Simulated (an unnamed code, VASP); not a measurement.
# CuAu3: VASP beside the unnamed code

```
Cu Au
1.0
     3.89875    0.00000    0.00000
     0.00000    3.89875    0.00000
     0.00000    0.00000    3.89875
Cu Au
1 3
Direct
  0.00000 0.00000 0.00000
  0.00000 0.50000 0.50000
  0.50000 0.00000 0.50000
  0.50000 0.50000 0.00000
```

Change from the starting cell: volume scaled by 0.94, PAW files.

Alike in both runs: task electric field gradients; functional LDA; k mesh 9 × 9 × 9; occupations fermi-dirac, width 0.05 eV; no spin polarisation.

|  | VASP | unnamed code |
| --- | --- | --- |
| version | VASP 6.6.1 | unnamed code |
| potentials or method | VASP PAW LDA potentials, release 64 (Cu_sv_GW, Au_sv_GW) | PAW with the unnamed code's default frozen-core files, scalar-relativistic |
| plane-wave cutoff (eV) | 610 | 420 |
| valence electrons in the cell | 76 | 76 |

The unnamed code gave:

* size of Vzz on the site where it differs most (V/Å²): 53.6

Problem. Which values does VASP return?

Solution. Size of Vzz on the site where it differs most (V/Å²): 65.9.

LDA's correlation is that of Perdew and Zunger in VASP and of Perdew and Wang (1992) in the unnamed code.

Spin-orbit coupling is off throughout.

Run times:

|  | VASP | unnamed code |
| --- | --- | --- |
| wall time | not given | 4.7 s |
| run on | 1 core | 1 thread |
| processor | Intel Xeon Platinum 8259CL (Skylake/Cascade Lake) | Intel Xeon Platinum 8488C (Sapphire Rapids) |
| launch command | `mpirun -np 1 vasp_std > vasp.out` | `dft run input.yaml --threads 1 --pin off --max-ram 4096MiB --backend cpu --events-out ev --progress --plain --runs-dir out` |

Each time is that of a single run on a shared host, so it is rough. A run may also have computed things that aren't shown. The unnamed code was a development build.
